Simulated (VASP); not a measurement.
# LaAg: single point with LDA

LaAg:

```
CELL_PARAMETERS angstrom
3.79984 -0.04061 -0.00044
-0.04061 3.86132 -0.01929
-0.00044 -0.01929 3.92931
ATOMIC_POSITIONS crystal
Ag 0.99489 0.00613 0.99288
La 0.49799 0.49411 0.49595
```

* Program: VASP 6.6.1
* Task: single point
* Functional: LDA
* Potentials or basis: VASP PAW LDA potentials, release 64 (Ag, La)
* Cutoff: 400 eV
* k mesh: 5 × 5 × 5, shifted
* Occupations: fermi-dirac, width 0.1 eV
* Spin: no spin polarisation
* Dipole correction: no
* k mesh for the DOS: 8 × 8 × 8
* Occupations for the DOS: tetrahedron
* Further INCAR settings: ALGO = Normal; EDIFF = 1e-06

* Valence electrons inside the program's atomic spheres: Ag 9.87; La 8.46

Levels at points of the mesh, in eV from the Fermi level:
| k point | band 7 | band 8 | band 9 | band 10 | band 11 | band 12 | band 13 | band 14 | band 15 |
| --- | --- | --- | --- | --- | --- | --- | --- | --- | --- |
| (0.00, 0.00, 0.00) | -5.04 | -4.55 | -4.50 | -4.47 | 0.12 | 0.22 | 1.28 | 1.30 | 1.32 |
| (0.50, 0.00, 0.00) | -4.54 | -4.48 | -4.47 | -2.11 | -1.75 | 0.02 | 1.12 | 1.27 | 1.31 |
| (0.00, 0.50, 0.00) | -4.53 | -4.49 | -4.46 | -2.16 | -1.85 | -0.05 | 1.14 | 1.28 | 1.30 |
| (0.50, 0.50, 0.00) | -4.82 | -4.77 | -4.14 | -2.46 | 0.72 | 0.78 | 0.94 | 1.28 | 1.31 |
| (0.00, 0.00, 0.50) | -4.52 | -4.51 | -4.44 | -2.21 | -1.97 | -0.12 | 1.27 | 1.30 | 1.42 |
| (0.50, 0.00, 0.50) | -4.76 | -4.75 | -4.17 | -2.54 | 0.73 | 0.75 | 0.78 | 1.30 | 1.31 |
| (0.00, 0.50, 0.50) | -4.73 | -4.71 | -4.19 | -2.61 | 0.62 | 0.72 | 0.76 | 1.30 | 1.31 |
| (0.50, 0.50, 0.50) | -4.59 | -4.18 | -4.13 | -1.57 | -1.52 | -1.42 | -0.02 | 1.32 | 1.35 |

It took 2.3 min on 1 thread of Intel Xeon 8481C, on a shared host, peak memory 0.31 GiB.

Caveat: spin-orbit coupling is left out, which moves the levels of the heavy elements.
